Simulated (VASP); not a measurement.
# B16HN16 (a cell with a defect) in VASP: relaxation of the atoms with PBE+D3(BJ)

Aim: the relaxation of the atoms of B16HN16 (a cell with a defect) with PBE+D3(BJ).

All numbers are computed with VASP 6.6.1; they aren't measurements. Logs are shortened: lines on timing, memory, paths and dates and some standing lists are left out, and cuts for length are marked.

## 1. The cell of the first run

The cell holds a defect, 33 atoms: a = 6.660 Å, b = 6.660 Å, c = 6.660 Å, α = 97.63°, β = 97.63°, γ = 97.63°.

## 2. Relaxation of the atoms, PBE+D3(BJ) (with an interstitial atom)

The input, INCAR:

```
  ALGO = Normal
  EDIFF = 1E-6
  EDIFFG = -0.025
  ENCUT = 520
  GGA = PE
  IBRION = 2
  ISIF = 2
  ISMEAR = 0
  IVDW = 12
  KPAR = 2
  LASPH = True
  LCHARG = False
  LREAL = Auto
  LWAVE = False
  NELECT = 130.0
  NELM = 100
  NSW = 65
  PREC = Accurate
  SIGMA = 0.01
```

The input, KPOINTS:

```
Automatic mesh
0
Gamma
  2 2 2
  0.5 0.5 0.5
```

The input, POSCAR:

```
B16HN16
1.0
   -5.0122276274      2.8938109699      3.2948837584
    0.0000000000     -5.7876219398      3.2948837584
    5.0122276274      2.8938109699      3.2948837584
B N H
16 16 1
Direct
    0.2454460134      0.7474862110      1.0008228479
    0.4902945862      0.4919030998      0.9951341043
    0.7458482425      0.2470310820      1.0007936221
    1.0000757083      0.7518336899      0.2543769876
    0.9993997723      1.0010031146      1.0043132960
    0.2419120580      0.4937151229      0.2491460648
    0.4902028222      0.2412966713      0.2455905120
    0.7320874334      0.7311494084      0.4874984878
    0.7502109024      1.0016676781      0.2543616682
    1.0001769453      0.5006994368      0.5056855838
    0.2454574634      0.2470676917      0.5012784361
    0.4991028011      0.7519337623      0.7555947589
    0.4990629241      1.0017724552      0.5056659247
    0.7503331981      0.5007234593      0.7555791775
    0.9994950809      0.2506637737      0.7549024128
    0.2490778017      1.0011175452      0.7549197094
    0.5789573887      0.0803999083      0.3343364787
    0.8380762574      0.8396857567      0.3397433479
    0.0787860594      0.5805641774      0.3343350224
    0.3316609009      0.0840903637      0.5876545449
    0.3217153450      0.3250690564      0.3258238654
    0.5794762746      0.8372090245      0.5955216395
    0.8381155120      0.5860138462      0.5934863663
    0.0821211023      0.0837302019      0.8374911462
    0.0825057424      0.3332934332      0.5876776636
    0.3316735053      0.8338822762      0.8378822690
    0.5790683535      0.5806727685      0.8342710956
    0.8320751957      0.0838841993      0.0868397725
    0.8322450263      0.3332528215      0.8378506795
    0.0823343978      0.8337395856      0.0869038283
    0.3218937095      0.5738530513      0.0772716490
    0.5722652677      0.3235268838      0.0772938638
    0.6030403775      0.5959761388      0.3537458542
```

Potentials or basis: VASP PAW PBE potentials, release 64 (B, N, H).

Command:

```sh
cat potpaw_PBE.64/B/POTCAR potpaw_PBE.64/N/POTCAR potpaw_PBE.64/H/POTCAR > POTCAR
mpirun -np 4 vasp_std > vasp.out
```

OUTCAR:

```text
EDIFF = 1E-6
   EDIFFG = -0.025
   ENCUT = 520
   GGA = PE
   IBRION = 2
   ISIF = 2
   ISMEAR = 0
   IVDW = 12
   LASPH = True
   LREAL = Auto
   NELECT = 130.0
   NELM = 100
   NSW = 65
   PREC = Accurate
 IVDW          = 12

 ion  position               nearest neighbor table
   1  0.245  0.747  0.001-  26 1.44  30 1.44  31 1.45
   2  0.490  0.492  0.995-  27 1.45  32 1.45  31 1.45
   3  0.746  0.247  0.001-  29 1.44  28 1.44  32 1.45
   4  0.000  0.752  0.254-  18 1.44  30 1.44  19 1.45
   5  0.999  0.001  0.004-  24 1.44  30 1.45  28 1.45
   6  0.242  0.494  0.249-  21 1.43  19 1.44  31 1.46
   7  0.490  0.241  0.246-  17 1.45  32 1.45  21 1.45
   8  0.732  0.731  0.487-  33 1.31  23 1.47  18 1.49  22 1.52
   9  0.750  0.002  0.254-  18 1.44  28 1.44  17 1.45
  10  0.000  0.501  0.506-  23 1.44  25 1.44  19 1.45
  11  0.245  0.247  0.501-  25 1.44  20 1.44  21 1.46
  12  0.499  0.752  0.756-  22 1.41  26 1.44  27 1.45
  13  0.499  0.002  0.506-  20 1.44  22 1.45  17 1.45
  14  0.750  0.501  0.756-  23 1.44  29 1.44  27 1.45
[... 16 lines left out ...]
  31  0.322  0.574  0.077-   1 1.45   2 1.45   6 1.46
  32  0.572  0.324  0.077-   3 1.45   2 1.45   7 1.45
  33  0.603  0.596  0.354-   8 1.31

  LATTYP: Found a trigonal (rhomboedric) cell.
 ALAT       =     6.6597917910
 COS(alpha) =    -0.1328444051

  Lattice vectors:

 A1 = (  -5.0122276274,   2.8938109699,   3.2948837584)
 A2 = (   0.0000000000,  -5.7876219398,   3.2948837584)
 A3 = (   5.0122276274,   2.8938109699,   3.2948837584)

Analysis of symmetry for initial positions (statically):
=====================================================================
 Subroutine PRICEL returns:
 Original cell was already a primitive cell.

 Routine SETGRP: Setting up the symmetry group for a
 trigonal (rhombohedral) supercell.

 Subroutine GETGRP returns: Found  1 space group operations
 (whereof  1 operations were pure point group operations)
 out of a pool of 12 trial point group operations.

The static configuration has the point symmetry C_1 .

Analysis of symmetry for dynamics (positions and initial velocities):
=====================================================================
 Subroutine PRICEL returns:
 Original cell was already a primitive cell.

 Routine SETGRP: Setting up the symmetry group for a
 trigonal (rhombohedral) supercell.

 Subroutine GETGRP returns: Found  1 space group operations
 (whereof  1 operations were pure point group operations)
 out of a pool of 12 trial point group operations.

The dynamic configuration has the point symmetry C_1 .

 Subroutine INISYM returns: Found  1 space group operations
 (whereof  1 operations are pure point group operations),
 and found     1 'primitive' translations

----------------------------------------------------------------------------------------

                                     Primitive cell

  volume of cell :     286.7426

  direct lattice vectors                    reciprocal lattice vectors
    -5.012227627  2.893810970  3.294883758    -0.099756044  0.057594179  0.101166948
     0.000000000 -5.787621940  3.294883758     0.000000000 -0.115188358  0.101166948
     5.012227627  2.893810970  3.294883758     0.099756044  0.057594179  0.101166948

  length of vectors
     6.659791791  6.659791791  6.659791791     0.153307238  0.153307238  0.153307238

  position of ions in fractional coordinates (direct lattice)
     0.245446013  0.747486211  0.000822848
     0.490294586  0.491903100  0.995134104
     0.745848243  0.247031082  0.000793622
     0.000075708  0.751833690  0.254376988
     0.999399772  0.001003115  0.004313296
     0.241912058  0.493715123  0.249146065
[... 25 lines left out ...]
     0.572265268  0.323526884  0.077293864
     0.603040378  0.595976139  0.353745854

  ion indices of the primitive-cell ions
   primitive index   ion index
                 1           1
                 2           2
                 3           3
                 4           4
                 5           5
                 6           6
[... 25 lines left out ...]
                32          32
                33          33

----------------------------------------------------------------------------------------

 KPOINTS: Automatic mesh

Automatic generation of k-mesh.
 Grid dimensions read from file:
 generate k-points for:    2    2    2

 Generating k-lattice:

  Cartesian coordinates                     Fractional coordinates (reciprocal lattice)
    -0.049878022  0.028797089  0.050583474     0.500000000  0.000000000  0.000000000
     0.000000000 -0.057594179  0.050583474     0.000000000  0.500000000  0.000000000
     0.049878022  0.028797089  0.050583474     0.000000000  0.000000000  0.500000000

  Length of vectors
     0.076653619  0.076653619  0.076653619

  Shift w.r.t. Gamma in fractional coordinates (k-lattice)
     0.500000000  0.500000000  0.500000000

 Subroutine IBZKPT returns following result:
 ===========================================

 Found      4 irreducible k-points:

 Following reciprocal coordinates:
            Coordinates               Weight
  0.250000  0.250000  0.250000      2.000000
 -0.250000  0.250000  0.250000      2.000000
  0.250000 -0.250000  0.250000      2.000000
  0.250000  0.250000 -0.250000      2.000000
   k-points           NKPTS =      4   k-points in BZ     NKDIM =      4   number of bands    NBANDS=     82
   number of dos      NEDOS =    301   number of ions     NIONS =     33
   total plane-waves  NPLWV = 125000
   dimension x,y,z NGX =    50 NGY =   50 NGZ =   50
   dimension x,y,z NGXF=   100 NGYF=  100 NGZF=  100
   ions per type =              16  16   1
   NGX,Y,Z   is equivalent  to a cutoff of  12.48, 12.48, 12.48 a.u.
   NGXF,Y,Z  is equivalent  to a cutoff of  24.96, 24.96, 24.96 a.u.
 SYSTEM =  unknown system
   PREC   = accura    normal or accurate (medium, high low for compatibility)
   ISTART =      0    job   : 0-new  1-cont  2-samecut
   ICHARG =      2    charge: 1-file 2-atom 10-const
   ISPIN  =      1    spin polarized calculation?
   LNONCOLLINEAR =      F non collinear calculations
   LSORBIT =      F    spin-orbit coupling
   LASPH  =      T    aspherical Exc in radial PAW
   ENCUT  =  520.0 eV  38.22 Ry    6.18 a.u.  12.38 12.38 12.38*2*pi/ulx,y,z
   NELM   =    100;   NELMIN=  2; NELMDL= -5     # of ELM steps
   EDIFF  = 0.1E-05   stopping-criterion for ELM
   LREAL  =      T    real-space projection
   EDIFFG = -.3E-01   stopping-criterion for IOM
   NSW    =     65    number of steps for IOM
   IBRION =      2    ionic relax: 0-MD 1-quasi-New 2-CG
   NFREE  =      1    steps in history (QN), initial steepest desc. (CG)
   ISIF   =      2    stress and relaxation
   ISYM   =      2    0-nonsym 1-usesym 2-fastsym
   POTIM  = 0.5000    time-step for ionic-motion
   TEBEG  =    0.0;   TEEND  =   0.0 temperature during run
   PSTRESS=    0.0 pullay stress
   NELECT =     130.0000    total number of electrons
   NUPDOWN=      -1.0000    fix difference up-down
   EMIN   =  10.00;   EMAX   =-10.00  energy-range for DOS
   EFERMI =   0.00;   METHOD = LEGACY
   ISMEAR =     0;   SIGMA  =   0.01  broadening in eV -4-tet -1-fermi 0-gaus
   EFERMI_NEDOS =   21; number of points for ismear=-14 and -15
   IALGO  =     38    algorithm
   IMIX   =      4    mixing-type and parameters
     AMIX     =   0.40;   BMIX     =  1.00
     AMIX_MAG =   1.60;   BMIX_MAG =  1.00
  volume/ion in A,a.u.               =       8.69        58.64
  Fermi-wavevector in a.u.,A,eV,Ry     =   1.257646  2.376607 21.519984  1.581674
  Thomas-Fermi vector in A             =   2.391295
   LORBIT       =      0    0 simple, 1 ext, 2 COOP (PROOUT), +10 PAW based schemes
   GGA     = PE    functional components
   LHFCALC =     F    Hartree Fock is set to
   AEXX    =    0.0000 exact exchange contribution
   IVDW    =    12    specifies the selected vdW correction
   LEPSILON=     F    determine dielectric tensor
   LRPA    =     F    only Hartree local field effects (RPA)
 conjugate gradient relaxation of ions
 non-spin polarized calculation
 Gauss-broadening in eV      SIGMA  =   0.01
  energy-cutoff  :      520.00
  volume of cell :      286.74
 maximum number of plane-waves:      7728
 NGX is ok and might be reduce to    50

--------------------------------------- Ionic step        1  -------------------------------------------

 number of electron     129.9999999 magnetization

 Free energy of the ion-electron system (eV)
  ---------------------------------------------------
  ext. energy  EPLUGINS =         0.00000000
  ---------------------------------------------------
  free energy    TOTEN  =      -277.96934171 eV

  energy without entropy =     -277.96934171  energy(sigma->0) =     -277.96934171

------------------------ aborting loop because EDIFF is reached ----------------------------------------

 Edisp (eV)   -4.66903

 E8    (eV) :    -1.3621
[... 198 lines left out ...]
  FREE ENERGIE OF THE ION-ELECTRON SYSTEM (eV)
  ---------------------------------------------------
  free  energy   TOTEN  =      -283.0147499320 eV

  energy  without entropy=     -283.0147499320  energy(sigma->0) =     -283.01474993

[... ionic steps 4 to 30 ...]

--------------------------------------- Ionic step       31  -------------------------------------------

 number of electron     130.0000001 magnetization

------------------------ aborting loop because EDIFF is reached ----------------------------------------
[... 137 lines left out ...]
--------------------------------------- Ionic step       33  -------------------------------------------

 number of electron     130.0000001 magnetization

 Free energy of the ion-electron system (eV)
  ---------------------------------------------------
  ext. energy  EPLUGINS =         0.00000000
  ---------------------------------------------------
  free energy    TOTEN  =      -278.51702092 eV

  energy without entropy =     -278.51702092  energy(sigma->0) =     -278.51702092

 E-fermi :   3.5767     XC(G=0): -10.2544

 val. band max:        3.4685727222   @ k =   0.2500   0.2500   0.2500
 cond. band min:       7.0856370961   @ k =  -0.2500   0.2500   0.2500
 fundamental gap:      3.6170643740
 Fermi energy:         3.5767176873

 k-point     1 :       0.2500    0.2500    0.2500
  band No.  band energies     occupation
      1     -15.3213      2.00000
      2     -14.3121      2.00000
      3     -14.3116      2.00000
      4     -14.2981      2.00000
      5     -14.0204      2.00000
      6     -14.0200      2.00000
[... 69 lines left out ...]
     76       9.5406      0.00000
     77      10.1296      0.00000

 k-point     2 :      -0.2500    0.2500    0.2500
  band No.  band energies     occupation
      1     -15.1737      2.00000
      2     -14.8670      2.00000
      3     -14.4548      2.00000
      4     -14.3281      2.00000
      5     -13.4843      2.00000
      6     -13.4371      2.00000
[... 69 lines left out ...]
     76       9.7627      0.00000
     77       9.7646      0.00000

 k-point     3 :       0.2500   -0.2500    0.2500
  band No.  band energies     occupation
      1     -15.1737      2.00000
      2     -14.8670      2.00000
      3     -14.4551      2.00000
      4     -14.3276      2.00000
      5     -13.4847      2.00000
      6     -13.4376      2.00000
[... 69 lines left out ...]
     76       9.7629      0.00000
     77       9.7647      0.00000

 k-point     4 :       0.2500    0.2500   -0.2500
  band No.  band energies     occupation
      1     -15.1738      2.00000
      2     -14.8669      2.00000
      3     -14.4551      2.00000
      4     -14.3278      2.00000
      5     -13.4846      2.00000
      6     -13.4372      2.00000
[... 69 lines left out ...]
     76       9.7629      0.00000
     77       9.7646      0.00000
 [bands above 77 left out]

------------------------ aborting loop because EDIFF is reached ----------------------------------------

 Edisp (eV)   -4.66945

 E8    (eV) :    -1.3628
[... 56 lines left out ...]
  FREE ENERGIE OF THE ION-ELECTRON SYSTEM (eV)
  ---------------------------------------------------
  free  energy   TOTEN  =      -283.1864720635 eV

  energy  without entropy=     -283.1864720635  energy(sigma->0) =     -283.18647206

 reached required accuracy - stopping structural energy minimisation
```

Run time: 13 min. Hardware: 4 MPI ranks of Intel Xeon Platinum 8559C (Emerald Rapids), shared host; peak memory 0.32 GiB.

Results:

```yaml
Free_energy: -283.1865 eV
Energy_gained_by_relaxing: 16.6 meV/atom
Ionic_steps: 33
Largest_force_after_relaxing: 0.023 eV/Å
Dispersion_energy_per_atom: -0.141 eV
```

Forces on the atoms (eV/Å):
```
B    0.000  0.000  0.001
B   -0.005  0.003  0.002
B    0.004 -0.009  0.001
B   -0.009 -0.006 -0.008
B   -0.021  0.005  0.006
B    0.004  0.004  0.001
B   -0.007  0.003  0.005
B    0.005 -0.012  0.008
B   -0.003  0.009 -0.001
B    0.002  0.010 -0.004
B    0.004 -0.005  0.000
B   -0.014 -0.007 -0.006
B   -0.003  0.003 -0.004
B    0.002  0.007 -0.001
B   -0.002  0.016  0.002
B    0.016 -0.010  0.010
N   -0.001 -0.016  0.005
N   -0.003 -0.003 -0.004
N    0.003  0.005 -0.002
N    0.000 -0.002  0.002
N    0.011  0.009 -0.002
N   -0.011  0.011 -0.009
N   -0.010 -0.003  0.005
N   -0.003  0.006  0.018
N    0.001 -0.001 -0.005
N    0.001  0.008 -0.001
N    0.007  0.001  0.003
N    0.011 -0.004 -0.001
N    0.008 -0.006 -0.006
N    0.005  0.000 -0.002
N   -0.006 -0.010  0.000
N    0.006  0.005  0.001
H    0.006 -0.011 -0.015
```

The path:
| step | energy change (eV) | largest force (eV/Å) | pressure (GPa) |
| --- | --- | --- | --- |
| 1 | 0.0000 | 4.2683 | 5.93 |
| 2 | 0.6859 | 4.8855 | 7.62 |
| 3 | -0.3764 | 1.7763 | 6.10 |
| 4 | -0.2567 | 3.8910 | 5.86 |
| 5 | -0.4718 | 1.0764 | 5.94 |
| 6 | -0.5043 | 0.5729 | 5.56 |
| 7 | -0.5061 | 0.3927 | 5.62 |
| 8 | -0.5228 | 0.3526 | 5.41 |
| 9 | -0.5248 | 0.3313 | 5.46 |
| 10 | -0.5299 | 0.2102 | 5.36 |
| 11 | -0.5304 | 0.1359 | 5.38 |
| 12 | -0.5342 | 0.2076 | 5.35 |
| 13 | -0.5342 | 0.1983 | 5.35 |
| 14 | -0.5384 | 0.1354 | 5.31 |
| 15 | -0.5402 | 0.1521 | 5.26 |
| 16 | -0.5432 | 0.0726 | 5.23 |
| 17 | -0.5436 | 0.0788 | 5.22 |
| 18 | -0.5448 | 0.0569 | 5.21 |
| 19 | -0.5449 | 0.0755 | 5.21 |
| 20 | -0.5456 | 0.0538 | 5.20 |
| 21 | -0.5457 | 0.0558 | 5.20 |
| 22 | -0.5461 | 0.0406 | 5.19 |
| 23 | -0.5462 | 0.0573 | 5.19 |
| 24 | -0.5466 | 0.0457 | 5.18 |
| 25 | -0.5471 | 0.0695 | 5.16 |
| 26 | -0.5475 | 0.0540 | 5.15 |
| 27 | -0.5477 | 0.0455 | 5.14 |
| 28 | -0.5479 | 0.0347 | 5.14 |
| 29 | -0.5479 | 0.0377 | 5.14 |
| 30 | -0.5479 | 0.0516 | 5.14 |
| 31 | -0.5479 | 0.0433 | 5.14 |
| 32 | -0.5481 | 0.0283 | 5.13 |
| 33 | -0.5481 | 0.0226 | 5.13 |

Final structure:
```xyz
33
Lattice="-5.0122 2.8938 3.2949 0.0000 -5.7876 3.2949 5.0122 2.8938 3.2949" Properties=species:S:1:pos:R:3 pbc="T T T"
B    -1.2253   -3.6115    3.2650
B     2.5291    1.4519    6.4806
B     1.2786    3.6260    6.5584
B     1.2888   -3.6224    3.3497
B     0.0255    0.0061    0.0385
B     0.0319   -1.4424    3.1882
B    -1.2258    0.7362    3.1842
B    -1.2262   -0.7145    6.2664
B    -2.4853    2.9145    3.3459
B     2.5482   -1.4402    3.3503
B     1.2814    0.7317    3.2647
B     1.2732   -0.7282    6.6403
B     0.0344    2.9147    3.3439
B     0.0128    1.4539    6.6429
B     3.7862    0.7330    3.3349
B     2.5354    2.9001    3.3316
N    -1.2255    2.1776    3.2746
N    -2.5013   -1.4527    6.6914
N     1.2798   -2.1628    3.2814
N     1.2849    2.1736    3.3272
N     0.0327    0.0103    3.1399
N     0.0510   -1.4526    6.6871
N    -1.2253    0.7581    6.6925
N     3.7865    2.1776    3.3235
N     2.5316    0.0135    3.3323
N     2.5398   -1.4414    6.6231
N     1.2811    0.7315    6.5721
N    -3.7364    2.1738    3.3288
N     0.0286    2.9077    6.6262
N     0.0215   -4.3352    3.3311
N    -1.2255   -2.1693    3.1408
N    -2.4849    0.0109    3.1374
H    -1.2301   -0.7100    5.0606
```

Levels at points of the mesh, in eV from the Fermi level:
| k point | band 61 | band 62 | band 63 | band 64 | band 65 | band 66 | band 67 | band 68 | band 69 | band 70 |
| --- | --- | --- | --- | --- | --- | --- | --- | --- | --- | --- |
| (0.25, 0.25, 0.25) | -2.37 | -2.34 | -1.81 | -1.81 | -0.11 | 3.62 | 3.63 | 3.76 | 4.31 | 4.31 |

Caveat: the cell carries a net charge on a neutralising background, which shifts energy and pressure; the cell differs from its parent crystal (with an interstitial atom); the cell is charged against a uniform background, so pressure and absolute levels hang on convention.
